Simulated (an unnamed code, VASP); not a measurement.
## Two plane-wave programs on ZnSeS

```xyz
6
Lattice="4.0113 0.0000 0.0000 -1.8501 4.9862 0.0000 -0.9014 -2.4445 7.6467" Properties=species:S:1:pos:R:3 pbc="T T T"
Zn    1.1420   -2.2187    7.3179
Zn    2.3983    1.8112    3.3588
Se   -1.0299    2.2180    1.0367
Se   -0.2517    3.2528    4.9629
S    -1.7340    4.3304    0.5996
S     0.4740    1.1321    4.3897
```

Change from the starting cell: the structure that the rattled cell fell into.

Alike in both runs: task relaxation of cell and atoms; functional PBE; k mesh 6 × 4 × 2; occupations gaussian, width 0.1 eV; no spin polarisation.

|  | VASP | unnamed code |
| --- | --- | --- |
| version | VASP 6.6.1 | unnamed code |
| potentials or method | VASP PAW PBE potentials, release 64 (Zn, Se, S), cutoff 600 eV | scalar-relativistic, plane waves, PAW |
| valence electrons in the cell | 48 | 68 |

VASP gave:

| Item | Value |
| --- | --- |
| gap on the k mesh at the Fermi level, each at its own relaxed structure (eV) | 0.89 |
| relaxed volume (Å³/atom) | 25.49 |
| relaxed length of the cell vector where the two differ most in proportion (Å) | 4.011 |

Task: Estimate the unnamed code's values.

Result: gap on the k mesh at the Fermi level, each at its own relaxed structure (eV): 0.88; relaxed volume (Å³/atom): 25.49; relaxed length of the cell vector where the two differ most in proportion (Å): 4.011.

VASP's potentials hold 48 valence electrons a cell and the unnamed code's 68, so a difference there can come from the potentials and not from the codes.

Noted on VASP's run: the relaxation stopped at its first step, so nothing moved.

Time and hardware:

|  | VASP | unnamed code |
| --- | --- | --- |
| wall time | not given | 18 s |
| run on | 1 core | 1 thread |
| processor | AMD EPYC 9R45 (Zen 5) | Intel Xeon Gold 6455B (Sapphire Rapids) |
| launch command | `mpirun -np 1 vasp_std > vasp.out` | `dft run input.yaml --threads 1 --pin off --max-ram 2560MiB --backend cpu --events-out ev --progress --plain --runs-dir out` |

Each run was timed once on a host shared with other jobs, which can slow it. The unnamed code's time covers its whole relaxation, of 2 steps. The unnamed code was a development build. These times show the scale of the cost.
